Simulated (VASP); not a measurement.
# CaB (P1) in VASP: single point with PBE

Aim: the single point of CaB with PBE.

Everything below comes from runs of VASP 6.6.1. Logs are shortened: lines on timing, memory, paths and dates and some standing lists are left out, and cuts for length are marked.

### Step 1. The cell of the first run

The typed cell holds 8 atoms: a = 4.005 Å, b = 6.383 Å, c = 6.015 Å, α = 89.27°, β = 89.17°, γ = 70.61°.

### Step 2. Single point, PBE

Input file INCAR:

```
  PREC = Accurate
  ENCUT = 500
  EDIFF = 1E-6
  ISMEAR = -1
  SIGMA = 0.1
  LREAL = False
  LASPH = True
  NELM = 120
  ALGO = Normal
  ISIF = 2
  LWAVE = False
  LCHARG = False
  GGA = PE
  NBANDS = 36
  GGA_COMPAT = False
```

Input file KPOINTS:

```
Automatic mesh
0
Gamma
  5 3 3
  0.5 0 0
```

Input file POSCAR:

```
CaB
1.0
    4.0050952000     -0.0386392900     -0.0289335800
    2.0601908800     -6.0407454800     -0.0404444900
    0.0431653900     -0.0259777000     -6.0147546800
Ca B
4 4
Direct
    0.4492400000      0.1046060000      0.7562000000
    0.5545700000      0.8879810000      0.2544950000
    0.7292370000      0.5484750000      0.7470090000
    0.2886100000      0.4535180000      0.2447330000
    0.0981800000      0.8126970000      0.9372810000
    0.9048260000      0.1960900000      0.4446250000
    0.9025670000      0.1903620000      0.0579700000
    0.0931100000      0.8019260000      0.5582120000
```

Potentials or basis: VASP PAW PBE potentials, release 64 (Ca_sv, B).

Command:

```console
cat potpaw_PBE.64/Ca_sv/POTCAR potpaw_PBE.64/B/POTCAR > POTCAR
mpirun -np 1 vasp_std > vasp.out
```

OUTCAR:

```text
PREC = Accurate
   ENCUT = 500
   EDIFF = 1E-6
   ISMEAR = -1
   LREAL = False
   LASPH = True
   NELM = 120
   ISIF = 2
   GGA = PE

 ion  position               nearest neighbor table
   1  0.449  0.105  0.756-
   2  0.555  0.888  0.254-
   3  0.729  0.548  0.747-
   4  0.289  0.454  0.245-
   5  0.098  0.813  0.937-
   6  0.905  0.196  0.445-
   7  0.903  0.190  0.058-
   8  0.093  0.802  0.558-

  Warning from LATTYP: Got some problem with cell dimensions!
  Tried to take original basis but could not verify dimensions!
  LATTYP: Found a triclinic cell.
 ALAT       =     4.0053860872
 B/A-ratio  =     2.1031970723
 C/A-ratio  =     2.6375337628
 COS(alpha) =     0.0004737124
 COS(beta)  =     0.5879074705
 COS(gamma) =     0.6994400944

  Lattice vectors:

 A1 = (  -4.0050952000,   0.0386392900,   0.0289335800)
 A2 = (  -5.9499995200,  -5.9634669000,   0.0174226700)
 A3 = (  -6.1084514700,   6.1053624700,   6.0841327500)

Analysis of symmetry for initial positions (statically):
=====================================================================
 Subroutine PRICEL returns:
 Original cell was already a primitive cell.

 Routine SETGRP: Setting up the symmetry group for a
 triclinic supercell.

 Subroutine GETGRP returns: Found  1 space group operations
 (whereof  1 operations were pure point group operations)
 out of a pool of  2 trial point group operations.

The static configuration has the point symmetry C_1 .

Analysis of symmetry for dynamics (positions and initial velocities):
=====================================================================
 Subroutine PRICEL returns:
 Original cell was already a primitive cell.

 Routine SETGRP: Setting up the symmetry group for a
 triclinic supercell.

 Subroutine GETGRP returns: Found  1 space group operations
 (whereof  1 operations were pure point group operations)
 out of a pool of  2 trial point group operations.

The dynamic configuration has the point symmetry C_1 .

 Subroutine INISYM returns: Found  1 space group operations
 (whereof  1 operations are pure point group operations),
 and found     1 'primitive' translations

----------------------------------------------------------------------------------------

                                     Primitive cell

  volume of cell :     145.0306

  direct lattice vectors                    reciprocal lattice vectors
     4.005095200 -0.038639290 -0.028933580     0.250516455  0.085428848  0.001428885
     2.060190880 -6.040745480 -0.040444490    -0.001597278 -0.166091958  0.000705887
     0.043165390 -0.025977700 -6.014754680    -0.001194352  0.000705888 -0.166269440

  length of vectors
     4.005386087  6.382525219  6.014965665     0.264685897  0.166101139  0.166275228

  position of ions in fractional coordinates (direct lattice)
     0.449240000  0.104606000  0.756200000
     0.554570000  0.887981000  0.254495000
     0.729237000  0.548475000  0.747009000
     0.288610000  0.453518000  0.244733000
     0.098180000  0.812697000  0.937281000
     0.904826000  0.196090000  0.444625000
     0.902567000  0.190362000  0.057970000
     0.093110000  0.801926000  0.558212000

  ion indices of the primitive-cell ions
   primitive index   ion index
                 1           1
                 2           2
                 3           3
                 4           4
                 5           5
                 6           6
                 7           7
                 8           8

----------------------------------------------------------------------------------------

 KPOINTS: Automatic mesh

Automatic generation of k-mesh.
 Grid dimensions read from file:
 generate k-points for:    5    3    3

 Generating k-lattice:

  Cartesian coordinates                     Fractional coordinates (reciprocal lattice)
     0.050103291  0.017085770  0.000285777     0.200000000 -0.000000000  0.000000000
    -0.000532426 -0.055363986  0.000235296    -0.000000000  0.333333333 -0.000000000
    -0.000398117  0.000235296 -0.055423147    -0.000000000  0.000000000  0.333333333

  Length of vectors
     0.052937179  0.055367046  0.055425076

  Shift w.r.t. Gamma in fractional coordinates (k-lattice)
     0.500000000  0.000000000  0.000000000

 Subroutine IBZKPT returns following result:
 ===========================================

 Found     23 irreducible k-points:

 Following reciprocal coordinates:
            Coordinates               Weight
  0.100000 -0.000000 -0.000000      2.000000
  0.300000 -0.000000  0.000000      2.000000
  0.500000 -0.000000 -0.000000      1.000000
  0.100000  0.333333  0.000000      2.000000
  0.300000  0.333333 -0.000000      2.000000
  0.500000  0.333333 -0.000000      2.000000
[... 15 lines left out ...]
 -0.300000 -0.333333  0.333333      2.000000
 -0.100000 -0.333333  0.333333      2.000000
   k-points           NKPTS =     23   k-points in BZ     NKDIM =     23   number of bands    NBANDS=     36
   number of dos      NEDOS =    301   number of ions     NIONS =      8
   total plane-waves  NPLWV =  69120
   dimension x,y,z NGX =    30 NGY =   48 NGZ =   48
   dimension x,y,z NGXF=    60 NGYF=   96 NGZF=   96
   ions per type =               4   4
   NGX,Y,Z   is equivalent  to a cutoff of  12.45, 12.50, 13.27 a.u.
   NGXF,Y,Z  is equivalent  to a cutoff of  24.90, 25.01, 26.53 a.u.
 SYSTEM =  unknown system
   PREC   = accura    normal or accurate (medium, high low for compatibility)
   ISTART =      0    job   : 0-new  1-cont  2-samecut
   ICHARG =      2    charge: 1-file 2-atom 10-const
   ISPIN  =      1    spin polarized calculation?
   LNONCOLLINEAR =      F non collinear calculations
   LSORBIT =      F    spin-orbit coupling
   LASPH  =      T    aspherical Exc in radial PAW
   ENCUT  =  500.0 eV  36.75 Ry    6.06 a.u.   7.30 11.64 10.97*2*pi/ulx,y,z
   NELM   =    120;   NELMIN=  2; NELMDL= -5     # of ELM steps
   EDIFF  = 0.1E-05   stopping-criterion for ELM
   LREAL  =      F    real-space projection
   EDIFFG = 0.1E-04   stopping-criterion for IOM
   NSW    =      0    number of steps for IOM
   IBRION =     -1    ionic relax: 0-MD 1-quasi-New 2-CG
   NFREE  =      0    steps in history (QN), initial steepest desc. (CG)
   ISIF   =      2    stress and relaxation
   ISYM   =      2    0-nonsym 1-usesym 2-fastsym
   POTIM  = 0.5000    time-step for ionic-motion
   TEBEG  =    0.0;   TEEND  =   0.0 temperature during run
   PSTRESS=    0.0 pullay stress
   NELECT =      52.0000    total number of electrons
   NUPDOWN=      -1.0000    fix difference up-down
   EMIN   =  10.00;   EMAX   =-10.00  energy-range for DOS
   EFERMI =   0.00;   METHOD = LEGACY
   ISMEAR =    -1;   SIGMA  =   0.10  broadening in eV -4-tet -1-fermi 0-gaus
   EFERMI_NEDOS =   21; number of points for ismear=-14 and -15
   IALGO  =     38    algorithm
   IMIX   =      4    mixing-type and parameters
     AMIX     =   0.40;   BMIX     =  1.00
     AMIX_MAG =   1.60;   BMIX_MAG =  1.00
  volume/ion in A,a.u.               =      18.13       122.34
  Fermi-wavevector in a.u.,A,eV,Ry     =   1.163026  2.197800 18.403639  1.352629
  Thomas-Fermi vector in A             =   2.299580
   LORBIT       =      0    0 simple, 1 ext, 2 COOP (PROOUT), +10 PAW based schemes
   GGA     = PE    functional components
   LHFCALC =     F    Hartree Fock is set to
   AEXX    =    0.0000 exact exchange contribution
   IVDW    =     0    specifies the selected vdW correction
   LEPSILON=     F    determine dielectric tensor
   LRPA    =     F    only Hartree local field effects (RPA)
 non-spin polarized calculation
  energy-cutoff  :      500.00
  volume of cell :      145.03
 maximum number of plane-waves:      3704
 NGX is ok and might be reduce to    30

 number of electron      52.0000004 magnetization

 Free energy of the ion-electron system (eV)
  ---------------------------------------------------
  ext. energy  EPLUGINS =         0.00000000
  ---------------------------------------------------
  free energy    TOTEN  =       -30.17505473 eV

  energy without entropy =      -29.91233877  energy(sigma->0) =      -30.04369675

 E-fermi :   3.1743     XC(G=0):  -9.7042

 val. band max:        3.1569553035   @ k =   0.5000   0.3333   0.3333
 cond. band min:       3.1760268465   @ k =  -0.1000   0.3333   0.0000
 fundamental gap:      0.0190715430
 Fermi energy:         3.1742739220

 k-point     1 :       0.1000   -0.0000   -0.0000
  band No.  band energies     occupation
      1     -36.8485      2.00000
      2     -36.7962      2.00000
      3     -36.7548      2.00000
      4     -36.6748      2.00000
      5     -18.1320      2.00000
      6     -18.0768      2.00000
[... 28 lines left out ...]
     35       7.4225      0.00000
     36       7.7921      0.00000

 k-point     2 :       0.3000   -0.0000    0.0000
  band No.  band energies     occupation
      1     -36.8387      2.00000
      2     -36.7941      2.00000
      3     -36.7574      2.00000
      4     -36.6752      2.00000
      5     -18.1029      2.00000
      6     -18.0390      2.00000
[... 28 lines left out ...]
     35       7.5594      0.00000
     36       7.8527      0.00000

 k-point     3 :       0.5000   -0.0000   -0.0000
  band No.  band energies     occupation
      1     -36.8318      2.00000
      2     -36.7933      2.00000
      3     -36.7593      2.00000
      4     -36.6755      2.00000
      5     -18.1013      2.00000
      6     -18.0261      2.00000
[... 28 lines left out ...]
     35       7.7824      0.00000
     36       7.9267      0.00000
[... 703 lines left out ...]
 k-point    22 :      -0.3000   -0.3333    0.3333
  band No.  band energies     occupation
      1     -36.8358      2.00000
      2     -36.7952      2.00000
      3     -36.7555      2.00000
      4     -36.6790      2.00000
      5     -18.1131      2.00000
      6     -18.0767      2.00000
[... 28 lines left out ...]
     35       7.3811      0.00000
     36       7.7940      0.00000

 k-point    23 :      -0.1000   -0.3333    0.3333
  band No.  band energies     occupation
      1     -36.8402      2.00000
      2     -36.7968      2.00000
      3     -36.7567      2.00000
      4     -36.6809      2.00000
      5     -18.0877      2.00000
      6     -18.0461      2.00000
[... 28 lines left out ...]
     35       7.3715      0.00000
     36       7.7907      0.00000

------------------------ aborting loop because EDIFF is reached ----------------------------------------

  FORCE on cell =-STRESS in cart. coord.  units (eV):
  Direction    XX          YY          ZZ          XY          YZ          ZX
  --------------------------------------------------------------------------------------
  -------------------------------------------------------------------------------------
  Total        0.4967001     -1.0877610     -3.1472361      0.7477843     -0.5963408      0.6620508
  in kB        5.4871290    -12.0166781    -34.7680443      8.2608990     -6.5878763      7.3137865
  external PRESSURE =     -13.7658645 kB  Pullay stress =       0.0000000 kB

 VOLUME and BASIS-vectors are now :
 -----------------------------------------------------------------------------
  energy-cutoff  :      500.00
  volume of cell :      145.03
      direct lattice vectors                 reciprocal lattice vectors
     4.005095200 -0.038639290 -0.028933580     0.250516455  0.085428848  0.001428885
     2.060190880 -6.040745480 -0.040444490    -0.001597278 -0.166091958  0.000705887
     0.043165390 -0.025977700 -6.014754680    -0.001194352  0.000705888 -0.166269440

 POSITION                                       TOTAL-FORCE (eV/Angst)
 -----------------------------------------------------------------------------------
      2.04740     -0.66890     -4.56559         0.044908      0.362841      0.236804
      4.06150     -5.39211     -1.58268         0.020163     -0.633093      0.044539
      4.08287     -3.36078     -4.53636         0.014735     -0.221805     -0.056899
      2.10081     -2.75710     -1.49870        -0.245561      0.428608     -0.118692
      2.10799     -4.93744     -5.67323        -0.083763     -1.300579      1.622452
      4.04709     -1.23104     -2.70842        -0.023542      1.369536      1.748935
      4.00955     -1.18631     -0.38249         0.107059      1.424017     -1.646753
      2.04913     -4.86233     -3.39264         0.166002     -1.429524     -1.830386
 -----------------------------------------------------------------------------------
    total drift:                                0.000084      0.000004     -0.000083

  FREE ENERGIE OF THE ION-ELECTRON SYSTEM (eV)
  ---------------------------------------------------
  free  energy   TOTEN  =       -30.1750547274 eV

  energy  without entropy=      -29.9123387662  energy(sigma->0) =      -30.04369675
```

Run time: 2.9 min. Hardware: 1 thread of Intel Xeon 8481C, shared host; peak memory 0.3 GiB.

What came out:

```
Free energy            : -30.1751 eV
Pressure               : -1.4 GPa
Largest force          : 2.328 eV/Å
Band gap on the k mesh : zero (bands 26 and 27 overlap by 0.54 eV)
```

Forces in eV/Å, atoms in the order of the input:
```
Ca   0.045  0.363  0.237
Ca   0.020 -0.633  0.045
Ca   0.015 -0.222 -0.057
Ca  -0.246  0.429 -0.119
B   -0.084 -1.301  1.622
B   -0.024  1.370  1.749
B    0.107  1.424 -1.647
B    0.166 -1.430 -1.830
```

Stress tensor (GPa, compression positive):
```
 0.55  0.83  0.73
 0.83 -1.20 -0.66
 0.73 -0.66 -3.48
```

Caveat: forces of over 1 eV/Å act on the atoms, so gaps and moduli don't describe the material at rest.
